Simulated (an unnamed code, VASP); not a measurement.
**PbO: VASP beside the unnamed code**

```
Pb O
1.0
     4.03543    0.00000    0.00000
     0.00000    4.03543    0.00000
     0.00000    0.00000    4.98826
Pb O
2 2
Direct
  0.00000 0.50000 0.23794
  0.50000 0.00000 0.76206
  0.00000 0.00000 0.00000
  0.50000 0.50000 0.00000
```

Alike in both runs: functional PBE; dispersion D3(BJ); k mesh 8 × 8 × 6; occupations gaussian, width 0.02 eV; no spin polarisation.

The unnamed code relaxed the structure, and its values are those at the end. VASP's run is a single point on that final structure, the one shown.

```csv
,VASP,unnamed code
version,VASP 6.6.1,unnamed code
potentials or method,"VASP PAW PBE potentials, release 64 (Pb_d, O), cutoff 600 eV","scalar-relativistic, all-electron LAPW"
```

```tsv
	VASP	unnamed code	unnamed code less VASP
gap on the k mesh at the Fermi level (eV)	1.27	1.26	-0.007
least direct gap on the mesh (eV)	2.18	2.18	-0.003
pressure (GPa)	0.0	0.0	-0.02
rms of the force components (eV/Å)	0.013	0.001	-0.0116
```

The unnamed code ran all-electron here, and VASP with PAW potentials. The unnamed code's warnings: relaxed geometry near dispersion switch.

Spin-orbit coupling is off throughout.

Run times:

|  | VASP | unnamed code |
| --- | --- | --- |
| wall time | not given | 6.7 min |
| run on | 1 core | 1 thread |
| processor | virtual AMD Turin | Arm Neoverse V2 |
| launch command | `mpirun -np 1 vasp_std > vasp.out` | `dft run input.yaml --threads 1 --pin off --max-ram 3072MiB --backend cpu --events-out ev --progress --plain --runs-dir out` |

Each time is that of a single run on a host shared with other jobs, which can slow it. The unnamed code's time covers its whole relaxation, of 4 steps. The unnamed code was a development build.
